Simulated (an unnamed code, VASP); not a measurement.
# SiO2: VASP beside the unnamed code

INCAR

```
ALGO = Normal
EDIFF = 1E-6
ENCUT = 600
GGA_COMPAT = F
ISIF = 2
ISMEAR = 0
LASPH = T
LCHARG = F
LREAL = F
LWAVE = F
NBANDS = 44
NELM = 120
PREC = Accurate
SIGMA = 0.02
```

KPOINTS

```
k-points
0
Gamma
  4 6 6
```

POSCAR

```
SiO2
1.0
    8.2529856954      0.0000000000      0.0000000000
    0.0000000000      4.3812870345      2.4787939462
    0.0000000000     -4.3812870345      2.4787939462
Si O
4 8
Direct
    0.9373561880      0.6690029844      0.3399599510
    0.4373561880      0.3399599510      0.6690029844
    0.5626438120      0.6690029844      0.3399599510
    0.0626438120      0.3399599510      0.6690029844
    0.0000000000      0.6037126045      0.6037126045
    0.5430866212      0.0320745828      0.4643074862
    0.2500000000      0.2607978245      0.5750919478
    0.4569133788      0.4643074862      0.0320745828
    0.7500000000      0.5750919478      0.2607978245
    0.0430866212      0.4643074862      0.0320745828
    0.5000000000      0.6037126045      0.6037126045
    0.9569133788      0.0320745828      0.4643074862
```

Input for the unnamed code:

```yaml
crystal:
  lattice:
    - [8.2529856954, 0.0, 0.0]
    - [0.0, 4.3812870345, 2.4787939462]
    - [0.0, -4.3812870345, 2.4787939462]
  atoms:
    - { symbol: Si, position: [0.937356188, 0.6690029844, 0.339959951] }
    - { symbol: Si, position: [0.437356188, 0.339959951, 0.6690029844] }
    - { symbol: Si, position: [0.562643812, 0.6690029844, 0.339959951] }
    - { symbol: Si, position: [0.062643812, 0.339959951, 0.6690029844] }
    - { symbol: O, position: [0.0, 0.6037126045, 0.6037126045] }
    - { symbol: O, position: [0.5430866212, 0.0320745828, 0.4643074862] }
    - { symbol: O, position: [0.25, 0.2607978245, 0.5750919478] }
    - { symbol: O, position: [0.4569133788, 0.4643074862, 0.0320745828] }
    - { symbol: O, position: [0.75, 0.5750919478, 0.2607978245] }
    - { symbol: O, position: [0.0430866212, 0.4643074862, 0.0320745828] }
    - { symbol: O, position: [0.5, 0.6037126045, 0.6037126045] }
    - { symbol: O, position: [0.9569133788, 0.0320745828, 0.4643074862] }
basis:
  ecutwfc: 420
kpoints:
  mp_grid: { grid: [4, 6, 6] }
  band_path: { path: [VBM, CBM], npoints: 2 }
hamiltonian:
  xc: lda
scf:
  occupations: { method: gaussian, width: 0.02 }
output:
  forces: true
  stress: true
  eigenvalues: true
checkpoint:
  read: start.run
  write: ck
  compress: false
  write_wavefunctions: false
  write_every: 100000
```

Alike in both runs: task single point; functional LDA; k mesh 4 × 6 × 6; occupations gaussian, width 0.02 eV; no spin polarisation.

|  | VASP | unnamed code |
| --- | --- | --- |
| version | VASP 6.6.1 | unnamed code |
| potentials or method | VASP PAW LDA potentials, release 64 (Si, O) | scalar-relativistic, plane waves, PAW |
| plane-wave cutoff (eV) | 600 | 420 |
| valence electrons in the cell | 64 | 64 |

VASP gave:

- gap on the k mesh at the Fermi level (eV): 5.63
- least direct gap on the mesh (eV): 5.63
- pressure (GPa): 0.3
- rms of the force components (eV/Å): 0.010

Task: What did the unnamed code give for the same quantities?

Result: gap on the k mesh at the Fermi level (eV): 5.63; least direct gap on the mesh (eV): 5.63; pressure (GPa): 0.0; rms of the force components (eV/Å): 0.000.

LDA's correlation is that of Perdew and Zunger in VASP and of Perdew and Wang (1992) in the unnamed code. Atom by atom the forces differ by 0.010 eV/Å (rms over components).

Cost of the runs:

- unnamed code: 22 s of wall time on 2 threads of an Intel Xeon 6975P-C (Granite Rapids), started by `dft run input.yaml --threads 2 --pin off --max-ram 5120MiB --backend cpu --events-out ev --progress --plain --runs-dir out`.

Each time is that of a single run on a host shared with other jobs, which can slow it. A time includes anything else that the run computed. The unnamed code was a development build. These times show the scale of the cost.
